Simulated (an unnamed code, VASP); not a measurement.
# One calculation of AlIn5N6, two programs

```
Al In N
1.0
     3.64149    0.00000    0.00000
    -1.82075    3.15362    0.00000
     0.00000    0.00000   17.83959
Al In N
1 5 6
Direct
  0.00000 0.00000 0.00000
  0.66667 0.33333 0.66667
  0.00000 0.00000 0.50000
  0.33333 0.66667 0.33333
  0.66667 0.33333 0.16667
  0.33333 0.66667 0.83333
  0.00000 0.00000 0.75000
  0.33333 0.66667 0.58333
  0.66667 0.33333 0.41667
  0.00000 0.00000 0.25000
  0.33333 0.66667 0.08333
  0.66667 0.33333 0.91667
```

Alike in both runs: task single point; functional PBE; k mesh 6 × 6 × 1; occupations gaussian, width 0.1 eV; no spin polarisation.

```csv
,VASP,unnamed code
version,VASP 6.6.1,unnamed code
potentials or method,"VASP PAW PBE potentials, release 64 (Al, In_d, N)","scalar-relativistic, plane waves, PAW"
plane-wave cutoff (eV),600,420
valence electrons in the cell,98,98
```

```csv
,VASP,unnamed code,unnamed code less VASP
gap on the k mesh at the Fermi level (eV),none,none,-
pressure (GPa),-24.2,-24.2,+0.03
rms of the force components (eV/Å),0.205,0.203,-0.0016
```

Atom by atom the forces differ by 0.002 eV/Å (rms over components). A gap of «none» marks a metal or a gap that the smearing closes. With one functional, cell and mesh, what is left measures potentials, basis and numerics.

Time and hardware:

- unnamed code: 5.8 s of wall time on 1 thread of an Arm Neoverse V1, started by `dft run input.yaml --threads 1 --pin off --max-ram 2560MiB --backend cpu --events-out ev --progress --plain --runs-dir out`.

Each time is that of a single run on a shared host, so it is rough. A time includes anything else that the run computed. The unnamed code was a development build.
